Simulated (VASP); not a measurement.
Write the native input for VASP 6.6.1 that does the following.

```
Task                   : electric field gradients
Functional             : PBEsol
Potentials or basis    : VASP PAW PBE potentials, release 64 (Ca_sv, F)
Cutoff                 : 520 eV
k mesh                 : 8 × 8 × 8
Occupations            : fermi-dirac, width 0.02 eV
Spin                   : no spin polarisation
Dipole correction      : no
Further INCAR settings : ALGO = Normal; EDIFF = 1e-08; NBANDS = 19
```

The structure of CaF2 lies in POSCAR:

```
CaF2
1.0
    0.0000000000      2.7129189108      2.7129189108
    2.7129189108      0.0000000000      2.7129189108
    2.7129189108      2.7129189108      0.0000000000
Ca F
1 2
Direct
    0.0000000000      0.0000000000      0.0000000000
    0.2500000000      0.2500000000      0.2500000000
    0.7500000000      0.7500000000      0.7500000000
```

This cell differs from its parent crystal: volume scaled by 0.98.

These files were run (other wordings do the same):

INCAR

```
SYSTEM = CaF2
PREC = Accurate
ENCUT = 520
EDIFF = 1E-8
ISMEAR = -1
SIGMA = 0.02
LREAL = .FALSE.
LASPH = .TRUE.
NELM = 120
ALGO = Normal
ISIF = 2
LWAVE = .FALSE.
LCHARG = .FALSE.
GGA = PS
LEFG = .TRUE.
NBANDS = 19
GGA_COMPAT = .FALSE.
```

KPOINTS

```
regular mesh
0
G
  8 8 8
  0 0 0
```

Potentials or basis: VASP PAW PBE potentials, release 64 (Ca_sv, F).

Command:

```bash
$ cat potpaw_PBE.64/Ca_sv/POTCAR potpaw_PBE.64/F/POTCAR > POTCAR
$ mpirun -np 1 vasp_std > vasp.out
```

It gave:

```
Pressure               : 0.0 GPa
Band gap on the k mesh : 7.21 eV, indirect (least direct gap 7.47 eV)
```

Caveat: without QUAD_EFG the Cq values of the log hold for a quadrupole moment of 1 mb, not for the nuclei; the PAW data sets were made with another functional, which shifts forces and pressure a little.

Wall time 14 s on 1 thread of Intel(R) Xeon(R) 6975P-C (Granite Rapids) (shared host), peak memory 0.17 GiB.
